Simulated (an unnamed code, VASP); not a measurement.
**Cu: VASP beside the unnamed code**

File INCAR:

```
SYSTEM = Cu
PREC = Accurate ; ENCUT = 600
EDIFF = 1E-6 ; ISMEAR = 0
SIGMA = 0.1 ; LREAL = .False.
LASPH = .True. ; NELM = 80
ALGO = Fast ; ISIF = 3
LWAVE = .False. ; LCHARG = .False.
GGA = PS ; IBRION = 2
NSW = 80 ; EDIFFG = -0.01
```

Contents of KPOINTS:

```
Automatic mesh
0
Gamma
  18 18 6
  0 0 0
```

The input POSCAR:

```
Cu
1.0
    2.5329522182      0.0000000000      0.0000000000
   -1.2664761091      2.1936009675      0.0000000000
    0.0000000000      0.0000000000      8.2170374939
Cu
4
Direct
    0.0000000000      0.0000000000      0.0000000000
    0.3333333333      0.6666666667      0.2500000000
    0.0000000000      0.0000000000      0.5000000000
    0.6666666667      0.3333333333      0.7500000000
```

Input for the unnamed code:

```yaml
crystal:
  lattice:
    - [2.5329522182, 0.0, 0.0]
    - [-1.2664761091, 2.1936009675, 0.0]
    - [0.0, 0.0, 8.2170374939]
  atoms:
    - { symbol: Cu, position: [0.0, 0.0, 0.0] }
    - { symbol: Cu, position: [0.3333333333, 0.6666666667, 0.25] }
    - { symbol: Cu, position: [0.0, 0.0, 0.5] }
    - { symbol: Cu, position: [0.6666666667, 0.3333333333, 0.75] }
basis:
  ecutwfc: 420
kpoints:
  mp_grid: { grid: [18, 18, 6] }
hamiltonian:
  xc: pbesol
scf:
  occupations: { method: gaussian, width: 0.1 }
output:
  forces: true
  stress: true
  eigenvalues: true
relax:
  adjacent_minimum: "off"
  f_tol: 0.01
  max_steps: 60
  cell: { stress_tol: 0.1 }
```

Alike in both runs: task relaxation of cell and atoms; functional PBEsol; k mesh 18 × 18 × 6; occupations gaussian, width 0.1 eV; no spin polarisation.

|  | VASP | unnamed code |
| --- | --- | --- |
| version | VASP 6.6.1 | unnamed code |
| potentials or method | VASP PAW PBE potentials, release 64 (Cu) | scalar-relativistic, plane waves, PAW |
| plane-wave cutoff (eV) | 600 | 420 |
| valence electrons in the cell | 44 | 76 |

The unnamed code gave:

| Item | Value |
| --- | --- |
| gap on the k mesh at the Fermi level, each at its own relaxed structure (eV) | none |
| relaxed volume (Å³/atom) | 11.32 |
| relaxed length of the cell vector where the two differ most in proportion (Å) | 8.235 |

**Question.** Which values does VASP return?

**Answer.** gap on the k mesh at the Fermi level, each at its own relaxed structure (eV): none; relaxed volume (Å³/atom): 11.38; relaxed length of the cell vector where the two differ most in proportion (Å): 8.249.

VASP's potentials were made for PBE, not for PBEsol. A gap of «none» marks a metal or a gap that the smearing closes. VASP's potentials hold 44 valence electrons a cell and the unnamed code's 76, so a difference there can come from the potentials and not from the codes.

How long it took:

|  | VASP | unnamed code |
| --- | --- | --- |
| wall time | not given | 155 s |
| run on | 1 core | 1 thread |
| processor | Intel Xeon Platinum 8259CL (Skylake/Cascade Lake) | Intel Xeon at 2.5 GHz (Skylake/Cascade Lake) |
| launch command | `mpirun -np 1 vasp_std > vasp.out` | `dft run input.yaml --threads 1 --pin off --max-ram 2560MiB --backend cpu --events-out ev --progress --plain --runs-dir out` |

Each run was timed once on a host shared with other jobs, which can slow it. The unnamed code's time covers its whole relaxation, of 5 steps. The unnamed code was a development build. These times show the scale of the cost.
